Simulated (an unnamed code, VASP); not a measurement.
**Two plane-wave programs on BiS**

```xyz
2
Lattice="4.0029 0.0000 0.0000 0.0000 4.0029 0.0000 0.0000 0.0000 4.0029" Properties=species:S:1:pos:R:3 pbc="T T T"
Bi    2.0015    2.0015    2.0015
S     0.0000    0.0000    0.0000
```

Alike in both runs: task relaxation of cell and atoms; functional PBEsol; dispersion D4; k mesh 7 × 7 × 7; occupations fermi-dirac, width 0.05 eV; no spin polarisation.

```csv
,VASP,unnamed code
version,VASP 6.6.1,unnamed code
potentials or method,"VASP PAW PBE potentials, release 64 (Bi_d, S)",unnamed-code PAW
plane-wave cutoff (eV),600,420
valence electrons in the cell,21,21
```

```csv
,VASP,unnamed code,unnamed code less VASP
"gap on the k mesh at the Fermi level, each at its own relaxed structure (eV)",none,none,-
relaxed volume (Å³/atom),21.57,21.58,+0.008
relaxed cell length with the largest relative difference (Å),3.507,3.508,+0.0004
```

VASP's potentials were made for PBE, not for PBEsol. A gap of «none» marks a metal or a gap that the smearing closes.

Neither program's run includes spin-orbit coupling. Noted on VASP's run: the volume moved by over 15 %. Noted on the unnamed code's run: the volume moved by over 15 %; the plane-wave basis is chosen anew once the cell has moved, so the energies of steps on either side of that aren't comparable.

Time and hardware:

- unnamed code: 2.3 s of wall time on 2 threads of an AMD EPYC 9R45 (Zen 5), started by `dft run input.yaml --threads 2 --pin off --max-ram 5632MiB --backend cpu --events-out ev --progress --plain --runs-dir out`.

Each time is that of a single run on a host shared with other jobs, which can slow it. The unnamed code's time covers its whole relaxation, of 6 steps. The unnamed code was a development build.
